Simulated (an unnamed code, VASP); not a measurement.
## Hf7SiO15: VASP beside the unnamed code

```
CELL_PARAMETERS angstrom
-3.60477 3.60477 5.26471
3.60477 -3.60477 5.26471
3.60477 3.60477 -5.26471
ATOMIC_POSITIONS crystal
Hf 0.97258 0.97512 0.48553
Hf 0.01655 0.48957 0.97126
Hf 0.50455 0.96536 0.95116
Hf 0.00635 0.99676 0.98029
Hf 0.00658 0.47270 0.48089
Hf 0.48686 0.96030 0.47132
Hf 0.49323 0.48657 0.96119
Si 0.49958 0.47598 0.48385
O 0.10837 0.31716 0.69949
O 0.10629 0.80869 0.30225
O 0.58123 0.78384 0.67782
O 0.48418 0.16449 0.81324
O 0.36091 0.63448 0.17208
O 0.85806 0.13445 0.19049
O 0.97792 0.66766 0.80337
O 0.18038 0.42616 0.28748
O 0.18159 0.98726 0.82130
O 0.65621 0.48192 0.78321
O 0.63929 0.93309 0.26283
O 0.30998 0.10775 0.31016
O 0.33665 0.64075 0.77366
O 0.84497 0.12993 0.75932
O 0.80112 0.61058 0.31112
```

Alike in both runs: functional PBE; k mesh 1 × 1 × 1; occupations fermi-dirac, width 0.01 eV; no spin polarisation.

The unnamed code relaxed the structure, and its values are those at the end. VASP's run is a single point on that final structure, the one shown.

```csv
,VASP,unnamed code
version,VASP 6.6.1,unnamed code
potentials or method,"VASP PAW PBE potentials, release 64 (Hf_pv, Si, O)",plane-wave PAW DFT
plane-wave cutoff (eV),520,420
valence electrons in the cell,164,276
```

The unnamed code gave:

- rms of the force components (eV/Å): 0.002

Which values does VASP return?

rms of the force components (eV/Å): 0.050.

VASP's potentials hold 164 valence electrons a cell and the unnamed code's 276, so a difference there can come from the potentials and not from the codes.

The k mesh is coarse, so the values compare programs but aren't converged. Spin-orbit coupling is off throughout.

Cost of the runs:

|  | VASP | unnamed code |
| --- | --- | --- |
| wall time | not given | 23 s |
| run on | 1 core | 2 threads |
| processor | Intel Xeon (Emerald Rapids) | AMD EPYC 7R13 (Zen 3) |
| GPUs | none | 1 NVIDIA H100 GPU |
| launch command | `mpirun -np 1 vasp_gam > vasp.out` | not recorded |

Each time is that of a single run on a shared host, so it is rough. The unnamed code's time covers its whole relaxation, of 21 steps. The unnamed code was a development build.
